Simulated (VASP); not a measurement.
# Zr2S in VASP: further runs

Runs on Zr2S. Level: PBE. Tasks: single point, relaxation of cell and atoms.

Everything below comes from runs of VASP 6.6.1. Logs are shortened: lines on timing, memory, paths and dates and some standing lists are left out, and cuts for length are marked.

## 1. The cell of the first run

The cell holds a slab with vacuum, 6 atoms: a = 2.876 Å, b = 2.876 Å, c = 21.384 Å, α = 90.00°, β = 90.00°, γ = 120.00°.

The cell was built from a structure type or drawn by symmetry, and may not be a known phase.

## 2. Single point, PBE

The input, INCAR:

```
ALGO = Normal
EDIFF = 1E-6
ENCUT = 520
GGA = PE
ISIF = 2
ISMEAR = 0
LASPH = True
LCHARG = True
LELF = True
LREAL = False
LVHAR = True
LWAVE = False
NBANDS = 39
NELM = 80
PREC = Accurate
SIGMA = 0.1
```

The input, KPOINTS:

```
k-points
0
Gamma
  6 6 1
```

The input, POSCAR:

```
Zr2S
1.0
    2.8758772300      0.0000000000      0.0000000000
   -1.4379386100      2.4905827400      0.0000000000
    0.0000000000      0.0000000000     21.3836010600
Zr S
4 2
Direct
    0.3333333300      0.6666666700      0.2968161100
    0.6666666700      0.3333333300      0.5714418300
    0.3333333300      0.6666666700      0.4285581700
    0.6666666700      0.3333333300      0.7031838900
    0.3333333300      0.6666666700      0.6373175400
    0.6666666700      0.3333333300      0.3626824600
```

Potentials or basis: VASP PAW PBE potentials, release 64 (Zr_sv, S).

On the command line:

```console
$ cat potpaw_PBE.64/Zr_sv/POTCAR potpaw_PBE.64/S/POTCAR > POTCAR
$ mpirun -np 1 vasp_std > vasp.out
```

OUTCAR:

```text
EDIFF = 1E-6
   ENCUT = 520
   GGA = PE
   ISIF = 2
   ISMEAR = 0
   LASPH = True
   LREAL = False
   NELM = 80
   PREC = Accurate

 ion  position               nearest neighbor table
   1  0.333  0.667  0.297-   6 2.18   6 2.18   6 2.18   3 2.82
   2  0.667  0.333  0.571-   5 2.18   5 2.18   5 2.18   4 2.82   3 3.48   3 3.48   3 3.48
   3  0.333  0.667  0.429-   6 2.18   6 2.18   6 2.18   1 2.82   2 3.48   2 3.48   2 3.48
   4  0.667  0.333  0.703-   5 2.18   5 2.18   5 2.18   2 2.82
   5  0.333  0.667  0.637-   4 2.18   4 2.18   4 2.18   2 2.18   2 2.18   2 2.18
   6  0.667  0.333  0.363-   1 2.18   1 2.18   1 2.18   3 2.18   3 2.18   3 2.18

  LATTYP: Found a hexagonal cell.
 ALAT       =     2.8758772300
 C/A-ratio  =     7.4355055344

  Lattice vectors:

 A1 = (   2.8758772300,   0.0000000000,   0.0000000000)
 A2 = (  -1.4379386100,   2.4905827400,   0.0000000000)
 A3 = (   0.0000000000,   0.0000000000,  21.3836010600)

Analysis of symmetry for initial positions (statically):
=====================================================================
 Subroutine PRICEL returns:
 Original cell was already a primitive cell.

 Routine SETGRP: Setting up the symmetry group for a
 hexagonal supercell.

 Subroutine GETGRP returns: Found 12 space group operations
 (whereof 12 operations were pure point group operations)
 out of a pool of 24 trial point group operations.

The static configuration has the point symmetry D_3d.

Analysis of symmetry for dynamics (positions and initial velocities):
=====================================================================
 Subroutine PRICEL returns:
 Original cell was already a primitive cell.

 Routine SETGRP: Setting up the symmetry group for a
 hexagonal supercell.

 Subroutine GETGRP returns: Found 12 space group operations
 (whereof 12 operations were pure point group operations)
 out of a pool of 24 trial point group operations.

The dynamic configuration has the point symmetry D_3d.

 Subroutine INISYM returns: Found 12 space group operations
 (whereof 12 operations are pure point group operations),
 and found     1 'primitive' translations

----------------------------------------------------------------------------------------

                                     Primitive cell

  volume of cell :     153.1624

  direct lattice vectors                    reciprocal lattice vectors
     2.875877230  0.000000000  0.000000000     0.347719989  0.200756229  0.000000000
    -1.437938610  2.490582740  0.000000000     0.000000000  0.401512459  0.000000000
     0.000000000  0.000000000 21.383601060     0.000000000  0.000000000  0.046764808

  length of vectors
     2.875877230  2.875877228 21.383601060     0.401512459  0.401512459  0.046764808

  position of ions in fractional coordinates (direct lattice)
     0.333333330  0.666666670  0.296816110
     0.666666670  0.333333330  0.571441830
     0.333333330  0.666666670  0.428558170
     0.666666670  0.333333330  0.703183890
     0.333333330  0.666666670  0.637317540
     0.666666670  0.333333330  0.362682460

  ion indices of the primitive-cell ions
   primitive index   ion index
                 1           1
                 2           2
                 3           3
                 4           4
                 5           5
                 6           6

----------------------------------------------------------------------------------------

 KPOINTS: k-points

Automatic generation of k-mesh.
 Grid dimensions read from file:
 generate k-points for:    6    6    1

 Generating k-lattice:

  Cartesian coordinates                     Fractional coordinates (reciprocal lattice)
     0.057953332  0.033459371  0.000000000     0.166666667  0.000000000  0.000000000
     0.000000000  0.066918743  0.000000000     0.000000000  0.166666667  0.000000000
     0.000000000  0.000000000  0.046764808     0.000000000  0.000000000  1.000000000

  Length of vectors
     0.066918743  0.066918743  0.046764808

  Shift w.r.t. Gamma in fractional coordinates (k-lattice)
     0.000000000  0.000000000  0.000000000

 Subroutine IBZKPT returns following result:
 ===========================================

 Found      7 irreducible k-points:

 Following reciprocal coordinates:
            Coordinates               Weight
  0.000000  0.000000  0.000000      1.000000
  0.166667  0.000000  0.000000      6.000000
  0.333333  0.000000  0.000000      6.000000
  0.500000 -0.000000  0.000000      3.000000
  0.166667  0.166667  0.000000      6.000000
  0.333333  0.166667  0.000000     12.000000
  0.333333  0.333333  0.000000      2.000000
   k-points           NKPTS =      7   k-points in BZ     NKDIM =      7   number of bands    NBANDS=     39
   number of dos      NEDOS =    301   number of ions     NIONS =      6
   total plane-waves  NPLWV =  92160
   dimension x,y,z NGX =    24 NGY =   24 NGZ =  160
   dimension x,y,z NGXF=    48 NGYF=   48 NGZF=  320
   ions per type =               4   2
   NGX,Y,Z   is equivalent  to a cutoff of  13.87, 13.87, 12.44 a.u.
   NGXF,Y,Z  is equivalent  to a cutoff of  27.75, 27.75, 24.88 a.u.
 SYSTEM =  unknown system
   PREC   = accura    normal or accurate (medium, high low for compatibility)
   ISTART =      0    job   : 0-new  1-cont  2-samecut
   ICHARG =      2    charge: 1-file 2-atom 10-const
   ISPIN  =      1    spin polarized calculation?
   LNONCOLLINEAR =      F non collinear calculations
   LSORBIT =      F    spin-orbit coupling
   LASPH  =      T    aspherical Exc in radial PAW
   ENCUT  =  520.0 eV  38.22 Ry    6.18 a.u.   5.35  5.35 39.76*2*pi/ulx,y,z
   NELM   =     80;   NELMIN=  2; NELMDL= -5     # of ELM steps
   EDIFF  = 0.1E-05   stopping-criterion for ELM
   LREAL  =      F    real-space projection
   EDIFFG = 0.1E-04   stopping-criterion for IOM
   NSW    =      0    number of steps for IOM
   IBRION =     -1    ionic relax: 0-MD 1-quasi-New 2-CG
   NFREE  =      0    steps in history (QN), initial steepest desc. (CG)
   ISIF   =      2    stress and relaxation
   ISYM   =      2    0-nonsym 1-usesym 2-fastsym
   POTIM  = 0.5000    time-step for ionic-motion
   TEBEG  =    0.0;   TEEND  =   0.0 temperature during run
   PSTRESS=    0.0 pullay stress
   NELECT =      60.0000    total number of electrons
   NUPDOWN=      -1.0000    fix difference up-down
   EMIN   =  10.00;   EMAX   =-10.00  energy-range for DOS
   EFERMI =   0.00;   METHOD = LEGACY
   ISMEAR =     0;   SIGMA  =   0.10  broadening in eV -4-tet -1-fermi 0-gaus
   EFERMI_NEDOS =   21; number of points for ismear=-14 and -15
   IALGO  =     38    algorithm
   IMIX   =      4    mixing-type and parameters
     AMIX     =   0.40;   BMIX     =  1.00
     AMIX_MAG =   1.60;   BMIX_MAG =  1.00
  volume/ion in A,a.u.               =      25.53       172.27
  Fermi-wavevector in a.u.,A,eV,Ry     =   1.197865  2.263637 19.522734  1.434880
  Thomas-Fermi vector in A             =   2.333769
   LORBIT       =      0    0 simple, 1 ext, 2 COOP (PROOUT), +10 PAW based schemes
   GGA     = PE    functional components
   LHFCALC =     F    Hartree Fock is set to
   AEXX    =    0.0000 exact exchange contribution
   IVDW    =     0    specifies the selected vdW correction
   LEPSILON=     F    determine dielectric tensor
   LRPA    =     F    only Hartree local field effects (RPA)
 non-spin polarized calculation
 Gauss-broadening in eV      SIGMA  =   0.10
  energy-cutoff  :      520.00
  volume of cell :      153.16
 maximum number of plane-waves:      4159
 NGX is ok and might be reduce to    24
   NGX = 11   NGY = 11   NGZ = 79

 number of electron      60.0000003 magnetization

 Free energy of the ion-electron system (eV)
  ---------------------------------------------------
  ext. energy  EPLUGINS =         0.00000000
  ---------------------------------------------------
  free energy    TOTEN  =       -32.36743488 eV

  energy without entropy =      -32.34127876  energy(sigma->0) =      -32.35435682

 E-fermi :   6.1171     XC(G=0):  -7.8480

 val. band max:        6.1044370964   @ k =   0.3333   0.0000   0.0000
 cond. band min:       6.1277648336   @ k =   0.3333   0.3333   0.0000
 fundamental gap:      0.0233277372
 Fermi energy:         6.1171174911

 k-point     1 :       0.0000    0.0000    0.0000
  band No.  band energies     occupation
      1     -42.3944      2.00000
      2     -42.3921      2.00000
      3     -42.1048      2.00000
      4     -42.0822      2.00000
      5     -22.0061      2.00000
      6     -21.9159      2.00000
[... 31 lines left out ...]
     38       8.5631      0.00000
     39       8.7297      0.00000

 k-point     2 :       0.1667    0.0000    0.0000
  band No.  band energies     occupation
      1     -42.2988      2.00000
      2     -42.2969      2.00000
      3     -42.0120      2.00000
      4     -41.9918      2.00000
      5     -21.8408      2.00000
      6     -21.7693      2.00000
[... 31 lines left out ...]
     38       7.9502      0.00000
     39       8.6759      0.00000

 k-point     3 :       0.3333    0.0000    0.0000
  band No.  band energies     occupation
      1     -42.1012      2.00000
      2     -42.1001      2.00000
      3     -41.8191      2.00000
      4     -41.8057      2.00000
      5     -21.7082      2.00000
      6     -21.6961      2.00000
[... 31 lines left out ...]
     38       9.5520      0.00000
     39       9.7394      0.00000

 k-point     4 :       0.5000   -0.0000    0.0000
  band No.  band energies     occupation
      1     -41.9989      2.00000
      2     -41.9984      2.00000
      3     -41.7180      2.00000
      4     -41.7106      2.00000
      5     -22.0906      2.00000
      6     -22.0791      2.00000
[... 31 lines left out ...]
     38      11.8443      0.00000
     39      12.3871      0.00000

 k-point     5 :       0.1667    0.1667    0.0000
  band No.  band energies     occupation
      1     -42.1516      2.00000
      2     -42.1503      2.00000
      3     -41.8685      2.00000
      4     -41.8529      2.00000
      5     -21.6304      2.00000
      6     -21.6086      2.00000
[... 31 lines left out ...]
     38       9.4245      0.00000
     39       9.7681      0.00000

 k-point     6 :       0.3333    0.1667    0.0000
  band No.  band energies     occupation
      1     -41.9995      2.00000
      2     -41.9989      2.00000
      3     -41.7186      2.00000
      4     -41.7109      2.00000
      5     -21.8310      2.00000
      6     -21.8190      2.00000
[... 31 lines left out ...]
     38      11.4531      0.00000
     39      11.5778      0.00000

 k-point     7 :       0.3333    0.3333    0.0000
  band No.  band energies     occupation
      1     -41.9480      2.00000
      2     -41.9480      2.00000
      3     -41.6655      2.00000
      4     -41.6655      2.00000
      5     -21.5570      2.00000
      6     -21.5570      2.00000
[... 31 lines left out ...]
     38      10.6630      0.00000
     39      11.0412      0.00000

------------------------ aborting loop because EDIFF is reached ----------------------------------------

  FORCE on cell =-STRESS in cart. coord.  units (eV):
  Direction    XX          YY          ZZ          XY          YZ          ZX
  --------------------------------------------------------------------------------------
  -------------------------------------------------------------------------------------
  Total       59.9120851     59.9120851     69.9490265      0.0000001      0.0000000      0.0000000
  in kB      626.7189936    626.7189940    731.7118651      0.0000013      0.0000000      0.0000000
  external PRESSURE =     661.7166176 kB  Pullay stress =       0.0000000 kB

 VOLUME and BASIS-vectors are now :
 -----------------------------------------------------------------------------
  energy-cutoff  :      520.00
  volume of cell :      153.16
      direct lattice vectors                 reciprocal lattice vectors
     2.875877230  0.000000000  0.000000000     0.347719989  0.200756229  0.000000000
    -1.437938610  2.490582740  0.000000000     0.000000000  0.401512459  0.000000000
     0.000000000  0.000000000 21.383601060     0.000000000  0.000000000  0.046764808

 POSITION                                       TOTAL-FORCE (eV/Angst)
 -----------------------------------------------------------------------------------
     -0.00000      1.66039      6.34700        -0.000000     -0.000000    -12.397595
      1.43794      0.83019     12.21948        -0.000000      0.000000    -12.559464
     -0.00000      1.66039      9.16412         0.000000      0.000000     12.559464
      1.43794      0.83019     15.03660         0.000000      0.000000     12.397595
     -0.00000      1.66039     13.62814         0.000000     -0.000000      0.110024
      1.43794      0.83019      7.75546        -0.000000      0.000000     -0.110024
 -----------------------------------------------------------------------------------
    total drift:                                0.000000     -0.000000      0.000000

  FREE ENERGIE OF THE ION-ELECTRON SYSTEM (eV)
  ---------------------------------------------------
  free  energy   TOTEN  =       -32.3674348813 eV

  energy  without entropy=      -32.3412787581  energy(sigma->0) =      -32.35435682
```

Wall time 2.7 min (1 thread of Intel Xeon 8259CL, shared host); peak memory 0.3 GiB.

Results:

```
Free energy            : -32.3674 eV
Largest force          : 12.559 eV/Å
Band gap on the k mesh : zero (bands 30 and 31 overlap by 1.93 eV)
```

Forces in eV/Å, atoms in the order of the input:
```
Zr    0.000   0.000 -12.398
Zr    0.000   0.000 -12.559
Zr    0.000   0.000  12.559
Zr    0.000   0.000  12.398
S     0.000   0.000   0.110
S     0.000   0.000  -0.110
```

Levels at points of the mesh, in eV from the Fermi level:
```csv
k point,band 28,band 29,band 30,band 31,band 32,band 33
"(0.00, 0.00, 0.00)",-1.03,-0.96,-0.09,-0.09,-0.02,-0.02
"(0.50, 0.00, 0.00)",-2.20,0.17,1.11,1.63,1.69,2.38
```

Caveat: the k points lie up to 0.42 Å⁻¹ apart, too coarse for converged energies and pressures of a metal.

## 3. Single point, PBE

This run uses another cell than the first one.

The input, INCAR:

```
PREC = Accurate
ENCUT = 520
EDIFF = 1E-6
ISMEAR = 0
SIGMA = 0.1
LREAL = F
LASPH = T
NELM = 80
ALGO = Normal
ISIF = 2
LWAVE = F
LCHARG = T
GGA = PE
LELF = T
LVHAR = T
NBANDS = 39
```

The input, KPOINTS:

```
Automatic mesh
0
Gamma
  6 6 1
```

The input, POSCAR:

```
Zr2S
1.0
    3.3130968479     -0.0000000033      0.0000000000
   -1.6565484211      2.8692260372      0.0000000000
    0.0000000000      0.0000000000     22.3272568083
Zr S
4 2
Direct
    0.3333333333      0.6666666667      0.2826147424
    0.6666666667      0.3333333333      0.5590911440
    0.3333333333      0.6666666667      0.4409088560
    0.6666666667      0.3333333333      0.7173852576
    0.3333333333      0.6666666667      0.6396983662
    0.6666666667      0.3333333333      0.3603016338
```

Potentials or basis: VASP PAW PBE potentials, release 64 (Zr_sv, S).

On the command line:

```console
$ cat potpaw_PBE.64/Zr_sv/POTCAR potpaw_PBE.64/S/POTCAR > POTCAR
$ mpirun -np 1 vasp_std > vasp.out
```

OUTCAR:

```text
PREC = Accurate
   ENCUT = 520
   EDIFF = 1E-6
   ISMEAR = 0
   LREAL = F
   LASPH = T
   NELM = 80
   ISIF = 2
   GGA = PE

 ion  position               nearest neighbor table
   1  0.333  0.667  0.283-   6 2.58   6 2.58   6 2.58   3 3.53
   2  0.667  0.333  0.559-   5 2.63   5 2.63   5 2.63   3 3.26   3 3.26   3 3.26   4 3.53
   3  0.333  0.667  0.441-   6 2.63   6 2.63   6 2.63   2 3.26   2 3.26   2 3.26   1 3.53
   4  0.667  0.333  0.717-   5 2.58   5 2.58   5 2.58   2 3.53
   5  0.333  0.667  0.640-   4 2.58   4 2.58   4 2.58   2 2.63   2 2.63   2 2.63
   6  0.667  0.333  0.360-   1 2.58   1 2.58   1 2.58   3 2.63   3 2.63   3 2.63

  LATTYP: Found a hexagonal cell.
[... 481 lines left out ...]
  Total        0.0383525      0.0383525      0.0358544     -0.0000000      0.0000000     -0.0000000
  in kB        0.2895143      0.2895143      0.2706565     -0.0000000      0.0000000     -0.0000000
  external PRESSURE =       0.2832284 kB  Pullay stress =       0.0000000 kB

 VOLUME and BASIS-vectors are now :
 -----------------------------------------------------------------------------
  energy-cutoff  :      520.00
  volume of cell :      212.24
      direct lattice vectors                 reciprocal lattice vectors
     3.313096848 -0.000000003  0.000000000     0.301832408  0.174263022  0.000000000
    -1.656548421  2.869226037  0.000000000     0.000000000  0.348526044  0.000000000
     0.000000000  0.000000000 22.327256808     0.000000000  0.000000000  0.044788306

 POSITION                                       TOTAL-FORCE (eV/Angst)
 -----------------------------------------------------------------------------------
      0.00000      1.91282      6.31001        -0.000000      0.000000      0.001730
      1.65655      0.95641     12.48297         0.000000     -0.000000     -0.037236
      0.00000      1.91282      9.84429        -0.000000      0.000000      0.037236
      1.65655      0.95641     16.01724         0.000000     -0.000000     -0.001730
      0.00000      1.91282     14.28271         0.000000     -0.000000      0.032706
      1.65655      0.95641      8.04455        -0.000000      0.000000     -0.032706
 -----------------------------------------------------------------------------------
    total drift:                                0.000000     -0.000000      0.000000

  FREE ENERGIE OF THE ION-ELECTRON SYSTEM (eV)
  ---------------------------------------------------
  free  energy   TOTEN  =       -46.3261120759 eV

  energy  without entropy=      -46.2754437883  energy(sigma->0) =      -46.30077793
```

stdout:

```text
POSCAR found type information on POSCAR ZrS
 POSCAR found :  2 types and       6 ions
 scaLAPACK will be used
 LDA part: xc-table for (Slater+PW92), standard interpolation
 POSCAR, INCAR and KPOINTS ok, starting setup
 FFT: planning ... GRIDC
 FFT: planning ... GRID_SOFT
 FFT: planning ... GRID
 WAVECAR not read
 entering main loop
```

Wall time 3.3 min (1 thread of Intel Xeon 8259CL, shared host); peak memory 0.36 GiB.

Results:

```
Free energy            : -46.3261 eV
Largest force          : 0.037 eV/Å
Band gap on the k mesh : zero (bands 30 and 31 overlap by 0.64 eV)
```

Forces on the atoms (eV/Å):
```
Zr   0.000  0.000  0.002
Zr   0.000  0.000 -0.037
Zr   0.000  0.000  0.037
Zr   0.000  0.000 -0.002
S    0.000  0.000  0.033
S    0.000  0.000 -0.033
```

Levels at points of the mesh, in eV from the Fermi level:
```tsv
k point	band 27	band 28	band 29	band 30	band 31	band 32
(0.00, 0.00, 0.00)	-0.91	-0.60	-0.44	0.39	0.52	0.52
(0.50, 0.00, 0.00)	-1.58	-1.36	-0.92	0.45	0.48	0.81
```

Caveat: the k points lie up to 0.36 Å⁻¹ apart, too coarse for converged energies and pressures of a metal.

(Part 1 of 2 ends here.)
